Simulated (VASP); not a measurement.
Here is a VASP 6.6.1 calculation.

The input INCAR:

```
SYSTEM = Al2Zn
PREC = Accurate
ENCUT = 520
EDIFF = 1E-6
ISMEAR = 0
SIGMA = 0.15
LREAL = .False.
LASPH = .True.
NELM = 80
ALGO = Fast
ISIF = 2
LWAVE = .False.
LCHARG = .False.
NBANDS = 16
```

Contents of KPOINTS:

```
Automatic mesh
0
Gamma
  18 18 8
  0 0 0
```

The input POSCAR:

```
Al2Zn
1.0
    2.6940393939      0.0000000000      0.0000000000
   -1.3470196969      2.3331065539      0.0000000000
    0.0000000000      0.0000000000      6.0615886363
Al Zn
2 1
Direct
    0.3333333333      0.6666666667      0.3282219152
    0.6666666667      0.3333333333      0.6717780848
    0.0000000000      0.0000000000      0.0000000000
```

Potentials or basis: VASP PAW LDA potentials, release 64 (Al, Zn).

Command:

```sh
$ cat potpaw_LDA.64/Al/POTCAR potpaw_LDA.64/Zn/POTCAR > POTCAR
$ mpirun -np 1 vasp_std > vasp.out
```

Task: What does it give for the largest force?

Result: 0.043 eV/Å.

Task: Estimate the band gap on the k mesh.

Result: Zero (bands 9 and 10 overlap by 5.01 eV).

Stress tensor (GPa, compression positive):
```
21.79  0.00  0.00
 0.00 21.79  0.00
 0.00  0.00 28.60
```

Caveat: the stress differs along the axes, from 22 to 29 GPa.

Cost: the LDA single point behind this (3 atoms in its input) took 63 s of wall time on one MPI rank of AMD EPYC 9R45 (Zen 5). The host was shared with other jobs.
